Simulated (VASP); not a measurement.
Set up this calculation in VASP 6.6.1, as the native input.

```yaml
Task: single point
Functional: PBE
Potentials_or_basis: VASP PAW PBE potentials, release 64 (Hf_pv)
Cutoff: 520 eV
k_mesh: 6 × 6 × 6
Occupations: gaussian, width 0.1 eV
Spin: no spin polarisation
Dipole_correction: no
Further_INCAR_settings: ALGO = Normal; EDIFF = 1e-07; NBANDS = 22
```

The structure of Hf lies in POSCAR:

```
Hf
1.0
    4.9162684300      0.0000000000      0.0000000000
   -2.4581342200      4.2576133600      0.0000000000
    0.0000000000      0.0000000000      3.3578803000
Hf
3
Direct
    0.0000000000      0.0000000000      0.0000000000
    0.6666666700      0.3333333300      0.2181831400
    0.3333333300      0.6666666700      0.7818168600
```

These files were run (other wordings do the same):

INCAR

```
SYSTEM = Hf
ALGO = Normal ; EDIFF = 1E-7
ENCUT = 520 ; GGA = PE
ISIF = 2 ; ISMEAR = 0
LASPH = .True. ; LCHARG = .True.
LELF = .True. ; LREAL = .False.
LVHAR = .True. ; LWAVE = .False.
NBANDS = 22 ; NELM = 80
PREC = Accurate ; SIGMA = 0.1
```

KPOINTS

```
k-points
0
Gamma
  6 6 6
  0 0 0
```

Potentials or basis: VASP PAW PBE potentials, release 64 (Hf_pv).

The run is started by

```sh
$ cat potpaw_PBE.64/Hf_pv/POTCAR > POTCAR
$ mpirun -np 1 vasp_std > vasp.out
```

Results of the run:

```yaml
Pressure: -2.4 GPa
Largest_force: 0.985 eV/Å
Band_gap_on_the_k_mesh: zero (bands 15 and 16 overlap by 0.39 eV)
```

Caveat: the stress differs along the axes, from -10 to 1 GPa; spin-orbit coupling is left out, which moves the levels of the heavy elements.

Run time: 64 s on 1 thread of Intel(R) Xeon(R) Platinum 8259CL CPU @ 2.50GHz (Skylake/Cascade Lake) (shared host), peak memory 0.21 GiB.
